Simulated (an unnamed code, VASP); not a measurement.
# Two plane-wave programs on Sc2Al

```
Sc Al
1.0
     5.09344    0.00000    0.00000
    -2.54672    4.41105    0.00000
     0.00000    0.00000    5.93332
Sc Al
4 2
Direct
  0.00000 0.00000 0.00000
  0.00000 0.00000 0.50000
  0.33333 0.66667 0.75000
  0.66667 0.33333 0.25000
  0.33333 0.66667 0.25000
  0.66667 0.33333 0.75000
```

Change from the starting cell: strain +0.050 along x and y, -0.025 along z, atoms carried along.

Alike in both runs: task single point; functional PBEsol; k mesh 12 × 12 × 8; occupations gaussian, width 0.15 eV; no spin polarisation.

|  | VASP | unnamed code |
| --- | --- | --- |
| version | VASP 6.6.1 | unnamed code |
| potentials or method | VASP PAW PBE potentials, release 64 (Sc_sv, Al) | scalar-relativistic, plane waves, PAW |
| plane-wave cutoff (eV) | 520 | 420 |
| valence electrons in the cell | 50 | 50 |

|  | VASP | unnamed code | unnamed code less VASP |
| --- | --- | --- | --- |
| gap on the k mesh at the Fermi level (eV) | none | none | - |
| pressure (GPa) | -4.7 | -4.7 | -0.07 |
| traceless stress, the component that is largest in VASP (GPa) | 6.10 | 6.10 | +0.005 |

VASP's potentials were made for PBE, not for PBEsol. A gap of «none» marks a metal or a gap that the smearing closes.

Run times:

- unnamed code: 13 s of wall time on 2 threads of an Intel Xeon Platinum 8259CL (Skylake/Cascade Lake), started by `dft run input.yaml --threads 2 --pin off --max-ram 5120MiB --backend cpu --events-out ev --progress --plain --runs-dir out`.

Each time is that of a single run on a shared host, so it is rough. A time includes anything else that the run computed. The unnamed code was a development build. These times show the scale of the cost.
